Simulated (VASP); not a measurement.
# Sb in VASP: relaxation of the atoms with PBE+D3(BJ)

Aim: the relaxation of the atoms of Sb with PBE+D3(BJ).

Everything below comes from runs of VASP 6.6.1. Logs are shortened: lines on timing, memory, paths and dates and some standing lists are left out, and cuts for length are marked.

### Step 1. The cell of the first run

The cell holds a slab with vacuum, 4 atoms: a = 4.069 Å, b = 4.069 Å, c = 20.800 Å, α = 90.00°, β = 90.00°, γ = 120.00°.

### Step 2. Relaxation of the atoms, PBE+D3(BJ)

INCAR

```
  PREC = Accurate
  ENCUT = 520
  EDIFF = 1E-6
  ISMEAR = 0
  SIGMA = 0.05
  LREAL = False
  LASPH = True
  NELM = 60
  ALGO = Normal
  ISIF = 2
  LWAVE = False
  LCHARG = False
  LDIPOL = True
  IDIPOL = 3
  DIPOL = 0.5 0.5 0.394
  GGA = PE
  IVDW = 12
  IBRION = 2
  NSW = 40
  EDIFFG = -0.003
```

KPOINTS

```
regular mesh
0
Gamma
  9 9 1
```

POSCAR

```
Sb
1.0
    4.0686848921      0.0000000000      0.0000000000
   -2.0343424461      3.5235844766      0.0000000000
    0.0000000000      0.0000000000     20.8000277116
Sb
4
Selective dynamics
Direct
    0.3333333333      0.6666666667      0.2956733491  F F T
    0.6666666667      0.3333333333      0.2163458656  F F F
    0.6666666667      0.3333333333      0.5721159547  F F T
    0.3333333333      0.6666666667      0.4927884711  F F T
```

Potentials or basis: VASP PAW PBE potentials, release 64 (Sb).

Run with:

```console
> cat potpaw_PBE.64/Sb/POTCAR > POTCAR
> mpirun -np 1 vasp_std > vasp.out
```

OUTCAR:

```text
PREC = Accurate
   ENCUT = 520
   EDIFF = 1E-6
   ISMEAR = 0
   LREAL = False
   LASPH = True
   NELM = 60
   ISIF = 2
   GGA = PE
   IVDW = 12
   IBRION = 2
   NSW = 40
   EDIFFG = -0.003
 IVDW          = 12

 ion  position               nearest neighbor table
   1  0.333  0.667  0.296-   2 2.87   2 2.87   2 2.87
   2  0.667  0.333  0.216-   1 2.87   1 2.87   1 2.87
   3  0.667  0.333  0.572-   4 2.87   4 2.87   4 2.87
   4  0.333  0.667  0.493-   3 2.87   3 2.87   3 2.87

  LATTYP: Found a hexagonal cell.
 ALAT       =     4.0686848921
 C/A-ratio  =     5.1122237930

  Lattice vectors:

 A1 = (   4.0686848921,   0.0000000000,   0.0000000000)
 A2 = (  -2.0343424461,   3.5235844766,   0.0000000000)
 A3 = (   0.0000000000,   0.0000000000,  20.8000277116)

Analysis of symmetry for initial positions (statically):
=====================================================================
 Subroutine PRICEL returns:
 Original cell was already a primitive cell.

 Routine SETGRP: Setting up the symmetry group for a
 hexagonal supercell.

 Subroutine GETGRP returns: Found 12 space group operations
 (whereof  6 operations were pure point group operations)
 out of a pool of 24 trial point group operations.

The static configuration has the point symmetry C_3v.
 The point group associated with its full space group is D_3h.

Analysis of symmetry for dynamics (positions and initial velocities):
=====================================================================
 Subroutine PRICEL returns:
 Original cell was already a primitive cell.

 Routine SETGRP: Setting up the symmetry group for a
 hexagonal supercell.

 Subroutine GETGRP returns: Found 12 space group operations
 (whereof  6 operations were pure point group operations)
 out of a pool of 24 trial point group operations.

The dynamic configuration has the point symmetry C_3v.
 The point group associated with its full space group is D_3h.

Analysis of constrained symmetry for selective dynamics:
=====================================================================
 Subroutine PRICEL returns:
 Original cell was already a primitive cell.

 Routine SETGRP: Setting up the symmetry group for a
 hexagonal supercell.

 Subroutine GETGRP returns: Found  6 space group operations
 (whereof  6 operations were pure point group operations)
 out of a pool of 24 trial point group operations.

The constrained configuration has the point symmetry C_3v.

 Subroutine INISYM returns: Found  6 space group operations
 (whereof  6 operations are pure point group operations),
 and found     1 'primitive' translations

----------------------------------------------------------------------------------------

                                     Primitive cell

  volume of cell :     298.1966

  direct lattice vectors                    reciprocal lattice vectors
     4.068684892  0.000000000  0.000000000     0.245779663  0.141900954  0.000000000
    -2.034342446  3.523584477  0.000000000     0.000000000  0.283801909  0.000000000
     0.000000000  0.000000000 20.800027712     0.000000000  0.000000000  0.048076859

  length of vectors
     4.068684892  4.068684892 20.800027712     0.283801909  0.283801909  0.048076859

  position of ions in fractional coordinates (direct lattice)
     0.333333333  0.666666667  0.295673349
     0.666666667  0.333333333  0.216345866
     0.666666667  0.333333333  0.572115955
     0.333333333  0.666666667  0.492788471

  ion indices of the primitive-cell ions
   primitive index   ion index
                 1           1
                 2           2
                 3           3
                 4           4

----------------------------------------------------------------------------------------

 KPOINTS: regular mesh

Automatic generation of k-mesh.
 Grid dimensions read from file:
 generate k-points for:    9    9    1

 Generating k-lattice:

  Cartesian coordinates                     Fractional coordinates (reciprocal lattice)
     0.027308851  0.015766773  0.000000000     0.111111111 -0.000000000  0.000000000
     0.000000000  0.031533545  0.000000000     0.000000000  0.111111111  0.000000000
     0.000000000  0.000000000  0.048076859     0.000000000  0.000000000  1.000000000

  Length of vectors
     0.031533545  0.031533545  0.048076859

  Shift w.r.t. Gamma in fractional coordinates (k-lattice)
     0.000000000  0.000000000  0.000000000

 Subroutine IBZKPT returns following result:
 ===========================================

 Found     12 irreducible k-points:

 Following reciprocal coordinates:
            Coordinates               Weight
  0.000000  0.000000  0.000000      1.000000
  0.111111 -0.000000  0.000000      6.000000
  0.222222 -0.000000  0.000000      6.000000
  0.333333 -0.000000  0.000000      6.000000
  0.444444 -0.000000  0.000000      6.000000
  0.111111  0.111111  0.000000      6.000000
  0.222222  0.111111  0.000000     12.000000
  0.333333  0.111111  0.000000     12.000000
  0.444444  0.111111  0.000000      6.000000
  0.222222  0.222222  0.000000      6.000000
  0.333333  0.222222  0.000000     12.000000
  0.333333  0.333333  0.000000      2.000000
   k-points           NKPTS =     12   k-points in BZ     NKDIM =     12   number of bands    NBANDS=     14
   number of dos      NEDOS =    301   number of ions     NIONS =      4
   total plane-waves  NPLWV = 144000
   dimension x,y,z NGX =    30 NGY =   30 NGZ =  160
   dimension x,y,z NGXF=    60 NGYF=   60 NGZF=  320
   ions per type =               4
   NGX,Y,Z   is equivalent  to a cutoff of  12.26, 12.26, 12.79 a.u.
   NGXF,Y,Z  is equivalent  to a cutoff of  24.52, 24.52, 25.58 a.u.
 SYSTEM =  unknown system
   PREC   = accura    normal or accurate (medium, high low for compatibility)
   ISTART =      0    job   : 0-new  1-cont  2-samecut
   ICHARG =      2    charge: 1-file 2-atom 10-const
   ISPIN  =      1    spin polarized calculation?
   LNONCOLLINEAR =      F non collinear calculations
   LSORBIT =      F    spin-orbit coupling
   LASPH  =      T    aspherical Exc in radial PAW
   ENCUT  =  520.0 eV  38.22 Ry    6.18 a.u.   7.57  7.57 38.67*2*pi/ulx,y,z
   NELM   =     60;   NELMIN=  2; NELMDL= -5     # of ELM steps
   EDIFF  = 0.1E-05   stopping-criterion for ELM
   LREAL  =      F    real-space projection
   EDIFFG = -.3E-02   stopping-criterion for IOM
   NSW    =     40    number of steps for IOM
   IBRION =      2    ionic relax: 0-MD 1-quasi-New 2-CG
   NFREE  =      1    steps in history (QN), initial steepest desc. (CG)
   ISIF   =      2    stress and relaxation
   ISYM   =      2    0-nonsym 1-usesym 2-fastsym
   POTIM  = 0.5000    time-step for ionic-motion
   TEBEG  =    0.0;   TEEND  =   0.0 temperature during run
   PSTRESS=    0.0 pullay stress
   NELECT =      20.0000    total number of electrons
   NUPDOWN=      -1.0000    fix difference up-down
   EMIN   =  10.00;   EMAX   =-10.00  energy-range for DOS
   EFERMI =   0.00;   METHOD = LEGACY
   ISMEAR =     0;   SIGMA  =   0.05  broadening in eV -4-tet -1-fermi 0-gaus
   EFERMI_NEDOS =   21; number of points for ismear=-14 and -15
   IALGO  =     38    algorithm
   IMIX   =      4    mixing-type and parameters
     AMIX     =   0.40;   BMIX     =  1.00
     AMIX_MAG =   1.60;   BMIX_MAG =  1.00
  volume/ion in A,a.u.               =      74.55       503.08
  Fermi-wavevector in a.u.,A,eV,Ry     =   0.665146  1.256945  6.019487  0.442420
  Thomas-Fermi vector in A             =   1.739052
   LORBIT       =      0    0 simple, 1 ext, 2 COOP (PROOUT), +10 PAW based schemes
   GGA     = PE    functional components
   LHFCALC =     F    Hartree Fock is set to
   AEXX    =    0.0000 exact exchange contribution
   IVDW    =    12    specifies the selected vdW correction
   LEPSILON=     F    determine dielectric tensor
   LRPA    =     F    only Hartree local field effects (RPA)
 conjugate gradient relaxation of ions
 non-spin polarized calculation
 Gauss-broadening in eV      SIGMA  =   0.05
  energy-cutoff  :      520.00
  volume of cell :      298.20
 maximum number of plane-waves:      8073
   NGX = 15   NGY = 15   NGZ = 77

--------------------------------------- Ionic step        1  -------------------------------------------

 number of electron      20.0000001 magnetization

 Free energy of the ion-electron system (eV)
  ---------------------------------------------------
  ext. energy  EPLUGINS =         0.00000000
  ---------------------------------------------------
  free energy    TOTEN  =       -16.17891604 eV

  energy without entropy =      -16.17891604  energy(sigma->0) =      -16.17891604

------------------------ aborting loop because EDIFF is reached ----------------------------------------

 Edisp (eV)   -1.13077

 E8    (eV) :    -0.5412

  FORCE on cell =-STRESS in cart. coord.  units (eV):
  Direction    XX          YY          ZZ          XY          YZ          ZX
  --------------------------------------------------------------------------------------
  -------------------------------------------------------------------------------------
  Total       0.04736     0.04736     0.21807    -0.00000     0.00000     0.00000
  in kB       0.25443     0.25443     1.17166    -0.00000     0.00000     0.00000
  external pressure =        0.56 kB  Pullay stress =        0.00 kB
[... 103 lines left out ...]
  FREE ENERGIE OF THE ION-ELECTRON SYSTEM (eV)
  ---------------------------------------------------
  free  energy   TOTEN  =       -17.3107085073 eV

  energy  without entropy=      -17.3107085073  energy(sigma->0) =      -17.31070851

[... ionic steps 4 to 11 ...]

--------------------------------------- Ionic step       12  -------------------------------------------

 number of electron      20.0000001 magnetization

------------------------ aborting loop because EDIFF is reached ----------------------------------------

 Edisp (eV)   -1.13332

 E8    (eV) :    -0.5424
[... 27 lines left out ...]
  FREE ENERGIE OF THE ION-ELECTRON SYSTEM (eV)
  ---------------------------------------------------
  free  energy   TOTEN  =       -17.3110043905 eV

  energy  without entropy=      -17.3110043905  energy(sigma->0) =      -17.31100439

 dipolmoment           0.000000      0.000000      0.000453 electrons x Angstroem

--------------------------------------- Ionic step       13  -------------------------------------------

 number of electron      20.0000001 magnetization

------------------------ aborting loop because EDIFF is reached ----------------------------------------

 Edisp (eV)   -1.13529

 E8    (eV) :    -0.5434
[... 31 lines left out ...]
  energy  without entropy=      -17.3110991228  energy(sigma->0) =      -17.31109912

--------------------------------------- Ionic step       14  -------------------------------------------

 number of electron      20.0000001 magnetization

 dipolmoment           0.000000      0.000000     -0.000087 electrons x Angstroem

 Free energy of the ion-electron system (eV)
  ---------------------------------------------------
  ext. energy  EPLUGINS =         0.00000000
  ---------------------------------------------------
  free energy    TOTEN  =       -16.17565034 eV

  energy without entropy =      -16.17565034  energy(sigma->0) =      -16.17565034

 E-fermi :   0.1559     XC(G=0):  -4.7641

 val. band max:       -0.0646431417   @ k =   0.0000   0.0000   0.0000
 cond. band min:       0.8032429724   @ k =   0.3333  -0.0000   0.0000
 fundamental gap:      0.8678861142
 Fermi energy:         0.1558764060

 k-point     1 :       0.0000    0.0000    0.0000
  band No.  band energies     occupation
      1     -11.6077      2.00000
      2     -11.5594      2.00000
      3      -6.7603      2.00000
      4      -6.4129      2.00000
      5      -1.4293      2.00000
      6      -0.3489      2.00000
      7      -0.1150      2.00000
      8      -0.1150      2.00000
      9      -0.0646      2.00000
     10      -0.0646      2.00000
     11       1.4161      0.00000
     12       1.8522      0.00000
     13       2.6274      0.00000
     14       2.6274      0.00000
[... 172 lines left out ...]
  band No.  band energies     occupation
      1      -8.7628      2.00000
      2      -8.6800      2.00000
      3      -8.6750      2.00000
      4      -8.6242      2.00000
      5      -3.8088      2.00000
      6      -3.7435      2.00000
      7      -2.4358      2.00000
      8      -2.1074      2.00000
      9      -1.9722      2.00000
     10      -1.6957      2.00000
     11       0.9762      0.00000
     12       1.4192      0.00000
     13       2.9307      0.00000
     14       2.9507      0.00000

------------------------ aborting loop because EDIFF is reached ----------------------------------------

 vacuum level on the upper side and lower side of the slab       (xc-potential included)        -0.007        -0.006

 Edisp (eV)   -1.13546

 E8    (eV) :    -0.5434

  FORCE on cell =-STRESS in cart. coord.  units (eV):
  Direction    XX          YY          ZZ          XY          YZ          ZX
  --------------------------------------------------------------------------------------
  -------------------------------------------------------------------------------------
  Total      -0.08865    -0.08865    -0.03797     0.00000    -0.00000     0.00000
  in kB      -0.47631    -0.47631    -0.20400     0.00000    -0.00000     0.00000
  external pressure =       -0.39 kB  Pullay stress =        0.00 kB
[... 19 lines left out ...]
  FREE ENERGIE OF THE ION-ELECTRON SYSTEM (eV)
  ---------------------------------------------------
  free  energy   TOTEN  =       -17.3111117636 eV

  energy  without entropy=      -17.3111117636  energy(sigma->0) =      -17.31111176

 reached required accuracy - stopping structural energy minimisation

 vacuum level on the upper side and lower side of the slab         4.620         4.621
```

Run time: 5.6 min. Hardware: 1 thread of Intel Xeon 8481C, shared host; peak memory 0.4 GiB.

Results:

```
Free energy                : -17.3111 eV
Energy gained by relaxing  : 0.4 meV/atom
Ionic steps                : 14
Band gap on the k mesh     : 0.87 eV (least direct gap 1.44 eV)
Dispersion energy per atom : -0.284 eV
```

Step by step:
```csv
step,energy change (eV),largest force on free atoms (eV/Å),pressure (GPa)
1,0.0000,0.1082,0.06
2,-0.0010,0.0578,-0.02
3,-0.0010,0.0391,-0.05
4,-0.0010,0.0403,-0.05
5,-0.0011,0.0168,-0.05
6,-0.0011,0.0063,-0.06
7,-0.0011,0.0063,-0.06
8,-0.0012,0.0064,-0.06
9,-0.0012,0.0067,-0.06
10,-0.0012,0.0072,-0.05
11,-0.0012,0.0081,-0.05
12,-0.0013,0.0100,-0.04
13,-0.0014,0.0134,-0.03
14,-0.0014,0.0028,-0.04
```

Final structure:
```
Sb
1.0
     4.06868    0.00000    0.00000
    -2.03434    3.52358    0.00000
     0.00000    0.00000   20.80003
Sb
4
Direct
  0.33333 0.66667 0.29617
  0.66667 0.33333 0.21635
  0.66667 0.33333 0.57057
  0.33333 0.66667 0.49074
```

Caveat: spin-orbit coupling is left out, which moves the levels of the heavy elements.
